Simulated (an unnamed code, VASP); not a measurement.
# One calculation of Zn2Ga3Si3N8, two programs

```
N Si Zn Ga
1.0
     0.00000    0.00000   -4.99661
     3.08433    5.34221    0.00000
     3.08433   -5.34221    0.00000
N Si Zn Ga
8 3 2 3
Direct
  0.62929 0.16351 0.33007
  0.62596 0.16386 0.82890
  0.61585 0.67032 0.33579
  0.62388 0.67397 0.83554
  0.11994 0.33273 0.66813
  0.12410 0.33045 0.16741
  0.11905 0.83553 0.66772
  0.11600 0.82958 0.16100
  0.00171 0.16859 0.83515
  0.50262 0.82657 0.66272
  0.49580 0.83163 0.16322
  0.00538 0.66385 0.83308
  0.49925 0.33561 0.16148
  0.00029 0.15812 0.33039
  0.00326 0.66324 0.32952
  0.49982 0.32828 0.66942
```

Alike in both runs: task relaxation of cell and atoms; functional PBE; k mesh 3 × 3 × 3; occupations gaussian, width 0.1 eV; no spin polarisation.

|  | VASP | unnamed code |
| --- | --- | --- |
| version | VASP 6.6.1 | unnamed code |
| potentials or method | VASP PAW PBE potentials, release 64 (N, Si, Zn, Ga_d) | scalar-relativistic, plane waves, PAW |
| plane-wave cutoff (eV) | 600 | 420 |
| valence electrons in the cell | 115 | 115 |

|  | VASP | unnamed code | unnamed code less VASP |
| --- | --- | --- | --- |
| gap on the k mesh at the Fermi level, each at its own relaxed structure (eV) | none | none | - |
| relaxed volume (Å³/atom) | 11.08 | 11.07 | -0.010 |
| relaxed length of the cell vector where the two differ most in proportion (Å) | 6.349 | 6.346 | -0.0037 |

A gap of «none» marks a metal or a gap that the smearing closes.

The k mesh is coarse, so the values compare programs but aren't converged.

Time and hardware:

- unnamed code: 108 s of wall time on 4 threads of an Arm Neoverse N1, started by `dft run input.yaml --threads 4 --pin off --max-ram 9216MiB --backend cpu --events-out ev --progress --plain --runs-dir out`.

Each run was timed once on a shared host, so it is rough. The unnamed code's time covers its whole relaxation, of 9 steps. The unnamed code was a development build.
